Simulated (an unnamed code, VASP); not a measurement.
## Two plane-wave programs on Ge

INCAR

```
SYSTEM = Ge
PREC = Accurate ; ENCUT = 520
EDIFF = 1E-7 ; ISMEAR = -1
SIGMA = 0.1 ; LREAL = .False.
LASPH = .True. ; NELM = 100
ALGO = Normal ; ISIF = 2
LWAVE = .False. ; LCHARG = .False.
GGA = PE ; NBANDS = 21
```

Contents of KPOINTS:

```
Automatic mesh
0
Gamma
  19 19 11
  0 0 0
```

The input POSCAR:

```
Ge
1.0
    2.9822242745      0.0000000000      0.0000000000
   -1.4911121373      2.5826819815      0.0000000000
    0.0000000000      0.0000000000      4.6231555942
Ge
2
Direct
    0.3333333333      0.6666666667      0.2500000000
    0.6666666667      0.3333333333      0.7500000000
```

Input for the unnamed code:

```yaml
crystal:
  lattice:
    - [2.9822242745, 0.0, 0.0]
    - [-1.4911121373, 2.5826819815, 0.0]
    - [0.0, 0.0, 4.6231555942]
  atoms:
    - { symbol: Ge, position: [0.3333333333, 0.6666666667, 0.25] }
    - { symbol: Ge, position: [0.6666666667, 0.3333333333, 0.75] }
hamiltonian:
  xc: pbe
  pseudopotentials:
    kind: paw
    paw:
      Ge: "pseudopotentials/Ge.paw"
basis:
  ecutwfc: 420
  fft_grid_basis: typed
kpoints:
  mp_grid: { grid: [19, 19, 11], shift: [0, 0, 0] }
magnetization:
  spin_polarized: false
scf:
  occupations: { method: fermi_dirac, width: 0.1 }
output:
  stress: true
```

Alike in both runs: task single point; functional PBE; k mesh 19 × 19 × 11; occupations fermi-dirac, width 0.1 eV; no spin polarisation.

|  | VASP | unnamed code |
| --- | --- | --- |
| version | VASP 6.6.1 | unnamed code |
| potentials or method | VASP PAW PBE potentials, release 64 (Ge_d) | plane waves (420 eV) with PAW, scalar-relativistic |
| plane-wave cutoff (eV) | 520 | 420 |
| valence electrons in the cell | 28 | 28 |

VASP gave:

- pressure (GPa): 6.6
- traceless stress, the component that is largest in VASP (GPa): 2.08

Problem. Estimate the unnamed code's values.

Solution. Pressure (GPa): 6.5; traceless stress, the component that is largest in VASP (GPa): 2.07.
